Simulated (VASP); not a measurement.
# MgCd3Se3 (P-62m) in VASP: single point with PBE

Aim: the single point of MgCd3Se3 with PBE.

All numbers are computed with VASP 6.6.1; they aren't measurements. Logs are shortened: lines on timing, memory, paths and dates and some standing lists are left out, and cuts for length are marked.

## Step 1: The cell of the first run

The structure is hexagonal, space group P-62m (No. 189). The conventional cell has a = 7.059 Å, b = 7.059 Å, c = 3.963 Å, α = 90.00°, β = 90.00°, γ = 120.00°. Within 3.8 Å of Mg (site symmetry -62m) lie 6 Se at 2.91 Å and 3 Cd at 2.98 Å. Within 3.7 Å of Cd (site symmetry m2m) lie 6 Se at 2.78 to 3.32 Å and 1 Mg at 2.98 Å and 4 Cd at 3.66 Å. Within 3.7 Å of Se (site symmetry m2m) lie 6 Cd at 2.78 to 3.32 Å and 2 Mg at 2.91 Å and 2 Se at 3.70 Å.

The cell was generated, and may not be a known phase.

## Step 2: Single point, PBE

INCAR

```
PREC = Accurate
ENCUT = 600
EDIFF = 1E-6
ISMEAR = 0
SIGMA = 0.2
LREAL = F
LASPH = T
NELM = 120
ALGO = Normal
ISIF = 2
LWAVE = F
LCHARG = F
GGA = PE
NBANDS = 37
GGA_COMPAT = F
```

KPOINTS

```
Automatic mesh
0
Gamma
  3 3 2
```

POSCAR

```
MgCd3Se3
1.0
    7.0587133341      0.0000000036      0.0000000000
   -3.5293566702      6.1130250636      0.0000000000
    0.0000000000      0.0000000000      3.9634662143
Mg Cd Se
1 3 3
Direct
    0.0000000000      0.0000000000      0.5000000000
    0.5783170355      0.0000000000      0.5000000000
    0.0000000000      0.5783170355      0.5000000000
    0.4216829645      0.4216829645      0.5000000000
    0.3023554737      0.0000000000      0.0000000000
    0.0000000000      0.3023554737      0.0000000000
    0.6976445263      0.6976445263      0.0000000000
```

Potentials or basis: VASP PAW PBE potentials, release 64 (Mg, Cd, Se).

Started as:

```sh
$ cat potpaw_PBE.64/Mg/POTCAR potpaw_PBE.64/Cd/POTCAR potpaw_PBE.64/Se/POTCAR > POTCAR
$ mpirun -np 1 vasp_std > vasp.out
```

OUTCAR:

```text
PREC = Accurate
   ENCUT = 600
   EDIFF = 1E-6
   ISMEAR = 0
   LREAL = F
   LASPH = T
   NELM = 120
   ISIF = 2
   GGA = PE

 ion  position               nearest neighbor table
   1  0.000  0.000  0.500-   5 2.91   5 2.91   7 2.91   7 2.91   6 2.91   6 2.91   2 2.98   4 2.98
                             3 2.98
   2  0.578  0.000  0.500-   5 2.78   5 2.78   1 2.98   3 3.66   3 3.66   4 3.66   4 3.66
   3  0.000  0.578  0.500-   6 2.78   6 2.78   1 2.98   4 3.66   2 3.66   4 3.66   2 3.66
   4  0.422  0.422  0.500-   7 2.78   7 2.78   1 2.98   3 3.66   3 3.66   2 3.66   2 3.66
   5  0.302  0.000  0.000-   2 2.78   2 2.78   1 2.91   1 2.91
   6  0.000  0.302  0.000-   3 2.78   3 2.78   1 2.91   1 2.91
   7  0.698  0.698  0.000-   4 2.78   4 2.78   1 2.91   1 2.91

  LATTYP: Found a hexagonal cell.
 ALAT       =     7.0587133341
 C/A-ratio  =     0.5614998126

  Lattice vectors:

 A1 = (   7.0587133341,   0.0000000036,   0.0000000000)
 A2 = (  -3.5293566702,   6.1130250636,   0.0000000000)
 A3 = (   0.0000000000,   0.0000000000,   3.9634662143)

Analysis of symmetry for initial positions (statically):
=====================================================================
 Subroutine PRICEL returns:
 Original cell was already a primitive cell.

 Routine SETGRP: Setting up the symmetry group for a
 hexagonal supercell.

 Subroutine GETGRP returns: Found 12 space group operations
 (whereof 12 operations were pure point group operations)
 out of a pool of 24 trial point group operations.

The static configuration has the point symmetry D_3h.

Analysis of symmetry for dynamics (positions and initial velocities):
=====================================================================
 Subroutine PRICEL returns:
 Original cell was already a primitive cell.

 Routine SETGRP: Setting up the symmetry group for a
 hexagonal supercell.

 Subroutine GETGRP returns: Found 12 space group operations
 (whereof 12 operations were pure point group operations)
 out of a pool of 24 trial point group operations.

The dynamic configuration has the point symmetry D_3h.

 Subroutine INISYM returns: Found 12 space group operations
 (whereof 12 operations are pure point group operations),
 and found     1 'primitive' translations

----------------------------------------------------------------------------------------

                                     Primitive cell

  volume of cell :     171.0239

  direct lattice vectors                    reciprocal lattice vectors
     7.058713334  0.000000004  0.000000000     0.141668878  0.081792565  0.000000000
    -3.529356670  6.113025064  0.000000000    -0.000000000  0.163585130  0.000000000
     0.000000000  0.000000000  3.963466214     0.000000000  0.000000000  0.252304409

  length of vectors
     7.058713334  7.058713334  3.963466214     0.163585130  0.163585130  0.252304409

  position of ions in fractional coordinates (direct lattice)
     0.000000000  0.000000000  0.500000000
     0.578317035  0.000000000  0.500000000
     0.000000000  0.578317035  0.500000000
     0.421682965  0.421682965  0.500000000
     0.302355474  0.000000000  0.000000000
     0.000000000  0.302355474  0.000000000
     0.697644526  0.697644526  0.000000000

  ion indices of the primitive-cell ions
   primitive index   ion index
                 1           1
                 2           2
                 3           3
                 4           4
                 5           5
                 6           6
                 7           7

----------------------------------------------------------------------------------------

 KPOINTS: Automatic mesh

Automatic generation of k-mesh.
 Grid dimensions read from file:
 generate k-points for:    3    3    2

 Generating k-lattice:

  Cartesian coordinates                     Fractional coordinates (reciprocal lattice)
     0.047222959  0.027264188  0.000000000     0.333333333 -0.000000000  0.000000000
    -0.000000000  0.054528377  0.000000000     0.000000000  0.333333333  0.000000000
     0.000000000  0.000000000  0.126152204     0.000000000  0.000000000  0.500000000

  Length of vectors
     0.054528377  0.054528377  0.126152204

  Shift w.r.t. Gamma in fractional coordinates (k-lattice)
     0.000000000  0.000000000  0.000000000

 Subroutine IBZKPT returns following result:
 ===========================================

 Found      6 irreducible k-points:

 Following reciprocal coordinates:
            Coordinates               Weight
  0.000000  0.000000  0.000000      1.000000
  0.333333  0.000000  0.000000      6.000000
  0.333333  0.333333  0.000000      2.000000
  0.000000  0.000000  0.500000      1.000000
  0.333333  0.000000  0.500000      6.000000
  0.333333  0.333333  0.500000      2.000000
   k-points           NKPTS =      6   k-points in BZ     NKDIM =      6   number of bands    NBANDS=     37
   number of dos      NEDOS =    301   number of ions     NIONS =      7
   total plane-waves  NPLWV = 100352
   dimension x,y,z NGX =    56 NGY =   56 NGZ =   32
   dimension x,y,z NGXF=   112 NGYF=  112 NGZF=   64
   ions per type =               1   3   3
   NGX,Y,Z   is equivalent  to a cutoff of  13.19, 13.19, 13.42 a.u.
   NGXF,Y,Z  is equivalent  to a cutoff of  26.38, 26.38, 26.84 a.u.
 SYSTEM =  unknown system
   PREC   = accura    normal or accurate (medium, high low for compatibility)
   ISTART =      0    job   : 0-new  1-cont  2-samecut
   ICHARG =      2    charge: 1-file 2-atom 10-const
   ISPIN  =      1    spin polarized calculation?
   LNONCOLLINEAR =      F non collinear calculations
   LSORBIT =      F    spin-orbit coupling
   LASPH  =      T    aspherical Exc in radial PAW
   ENCUT  =  600.0 eV  44.10 Ry    6.64 a.u.  14.10 14.10  7.92*2*pi/ulx,y,z
   NELM   =    120;   NELMIN=  2; NELMDL= -5     # of ELM steps
   EDIFF  = 0.1E-05   stopping-criterion for ELM
   LREAL  =      F    real-space projection
   EDIFFG = 0.1E-04   stopping-criterion for IOM
   NSW    =      0    number of steps for IOM
   IBRION =     -1    ionic relax: 0-MD 1-quasi-New 2-CG
   NFREE  =      0    steps in history (QN), initial steepest desc. (CG)
   ISIF   =      2    stress and relaxation
   ISYM   =      2    0-nonsym 1-usesym 2-fastsym
   POTIM  = 0.5000    time-step for ionic-motion
   TEBEG  =    0.0;   TEEND  =   0.0 temperature during run
   PSTRESS=    0.0 pullay stress
   NELECT =      56.0000    total number of electrons
   NUPDOWN=      -1.0000    fix difference up-down
   EMIN   =  10.00;   EMAX   =-10.00  energy-range for DOS
   EFERMI =   0.00;   METHOD = LEGACY
   ISMEAR =     0;   SIGMA  =   0.20  broadening in eV -4-tet -1-fermi 0-gaus
   EFERMI_NEDOS =   21; number of points for ismear=-14 and -15
   IALGO  =     38    algorithm
   IMIX   =      4    mixing-type and parameters
     AMIX     =   0.40;   BMIX     =  1.00
     AMIX_MAG =   1.60;   BMIX_MAG =  1.00
  volume/ion in A,a.u.               =      24.43       164.88
  Fermi-wavevector in a.u.,A,eV,Ry     =   1.128371  2.132312 17.323222  1.273221
  Thomas-Fermi vector in A             =   2.265061
   LORBIT       =      0    0 simple, 1 ext, 2 COOP (PROOUT), +10 PAW based schemes
   GGA     = PE    functional components
   LHFCALC =     F    Hartree Fock is set to
   AEXX    =    0.0000 exact exchange contribution
   IVDW    =     0    specifies the selected vdW correction
   LEPSILON=     F    determine dielectric tensor
   LRPA    =     F    only Hartree local field effects (RPA)
 non-spin polarized calculation
 Gauss-broadening in eV      SIGMA  =   0.20
  energy-cutoff  :      600.00
  volume of cell :      171.02
 maximum number of plane-waves:      5728
   NGX = 29   NGY = 29   NGZ = 15

 number of electron      56.0000008 magnetization

 Free energy of the ion-electron system (eV)
  ---------------------------------------------------
  ext. energy  EPLUGINS =         0.00000000
  ---------------------------------------------------
  free energy    TOTEN  =       -15.50994427 eV

  energy without entropy =      -15.40540787  energy(sigma->0) =      -15.45767607

 E-fermi :   2.1677     XC(G=0):  -9.6138

 val. band max:        2.1287385545   @ k =   0.3333   0.3333   0.5000
 cond. band min:       2.1785223894   @ k =   0.3333   0.3333   0.0000
 fundamental gap:      0.0497838348
 Fermi energy:         2.1677332196

 k-point     1 :       0.0000    0.0000    0.0000
  band No.  band energies     occupation
      1     -10.5936      2.00000
      2      -9.8712      2.00000
      3      -9.8712      2.00000
      4      -6.0382      2.00000
      5      -6.0382      2.00000
      6      -6.0309      2.00000
[... 29 lines left out ...]
     36       8.1115      0.00000
     37       8.1653      0.00000

 k-point     2 :       0.3333    0.0000    0.0000
  band No.  band energies     occupation
      1     -10.4315      2.00000
      2     -10.0187      2.00000
      3      -9.9265      2.00000
      4      -6.0529      2.00000
      5      -6.0382      2.00000
      6      -5.9824      2.00000
[... 29 lines left out ...]
     36       7.9604      0.00000
     37       8.5515      0.00000

 k-point     3 :       0.3333    0.3333    0.0000
  band No.  band energies     occupation
      1     -10.2852      2.00000
      2     -10.0571      2.00000
      3     -10.0571      2.00000
      4      -6.0228      2.00000
      5      -6.0228      2.00000
      6      -6.0053      2.00000
[... 29 lines left out ...]
     36       8.1400      0.00000
     37       8.8901      0.00000

 k-point     4 :       0.0000    0.0000    0.5000
  band No.  band energies     occupation
      1     -10.0631      2.00000
      2      -9.6711      2.00000
      3      -9.6711      2.00000
      4      -6.0960      2.00000
      5      -6.0314      2.00000
      6      -6.0314      2.00000
[... 29 lines left out ...]
     36       8.8949      0.00000
     37       8.8949      0.00000

 k-point     5 :       0.3333    0.0000    0.5000
  band No.  band energies     occupation
      1     -10.0204      2.00000
      2      -9.7063      2.00000
      3      -9.6829      2.00000
      4      -6.1372      2.00000
      5      -6.0631      2.00000
      6      -6.0016      2.00000
[... 29 lines left out ...]
     36       8.4302      0.00000
     37       8.4515      0.00000

 k-point     6 :       0.3333    0.3333    0.5000
  band No.  band energies     occupation
      1      -9.9959      2.00000
      2      -9.7079      2.00000
      3      -9.7079      2.00000
      4      -6.1189      2.00000
      5      -6.1189      2.00000
      6      -6.0121      2.00000
[... 29 lines left out ...]
     36       7.0556      0.00000
     37       7.6149      0.00000

------------------------ aborting loop because EDIFF is reached ----------------------------------------

  FORCE on cell =-STRESS in cart. coord.  units (eV):
  Direction    XX          YY          ZZ          XY          YZ          ZX
  --------------------------------------------------------------------------------------
  -------------------------------------------------------------------------------------
  Total       -0.0431839     -0.0431839      0.4031458      0.0000000      0.0000000     -0.0000000
  in kB       -0.4045529     -0.4045529      3.7767296      0.0000000      0.0000000     -0.0000000
  external PRESSURE =       0.9892079 kB  Pullay stress =       0.0000000 kB

 VOLUME and BASIS-vectors are now :
 -----------------------------------------------------------------------------
  energy-cutoff  :      600.00
  volume of cell :      171.02
      direct lattice vectors                 reciprocal lattice vectors
     7.058713334  0.000000004  0.000000000     0.141668878  0.081792565  0.000000000
    -3.529356670  6.113025064  0.000000000    -0.000000000  0.163585130  0.000000000
     0.000000000  0.000000000  3.963466214     0.000000000  0.000000000  0.252304409

 POSITION                                       TOTAL-FORCE (eV/Angst)
 -----------------------------------------------------------------------------------
      0.00000      0.00000      1.98173         0.000000      0.000000     -0.000000
      4.08217      0.00000      1.98173         0.046636      0.000000     -0.000000
     -2.04109      3.53527      1.98173        -0.023318      0.040388     -0.000000
      1.48827      2.57776      1.98173        -0.023318     -0.040388     -0.000000
      2.13424      0.00000      0.00000        -0.074579     -0.000000      0.000000
     -1.06712      1.84831      0.00000         0.037289     -0.064587     -0.000000
      2.46224      4.26472      0.00000         0.037289      0.064587     -0.000000
 -----------------------------------------------------------------------------------
    total drift:                                0.000001      0.000001     -0.000000

  FREE ENERGIE OF THE ION-ELECTRON SYSTEM (eV)
  ---------------------------------------------------
  free  energy   TOTEN  =       -15.5099442709 eV

  energy  without entropy=      -15.4054078663  energy(sigma->0) =      -15.45767607
```

Run time: 48 s. Hardware: 1 thread of Intel Xeon (Emerald Rapids), shared host; peak memory 0.32 GiB.

Results:

| Quantity | Value |
| --- | --- |
| Free energy | -15.5099 eV |
| Pressure | 0.1 GPa |
| Largest force | 0.075 eV/Å |
| Band gap on the k mesh | zero (bands 28 and 29 overlap by 0.29 eV) |

Forces in eV/Å, atoms in the order of the input:
```
Mg   0.000  0.000  0.000
Cd   0.047  0.000  0.000
Cd  -0.023  0.040  0.000
Cd  -0.023 -0.040  0.000
Se  -0.075  0.000  0.000
Se   0.037 -0.065  0.000
Se   0.037  0.065  0.000
```

Caveat: the k points lie up to 0.79 Å⁻¹ apart; semilocal functionals underestimate gaps, and a narrow one can read as zero.

The gap in the log of VASP goes by the Fermi energy; the results here count the filled bands.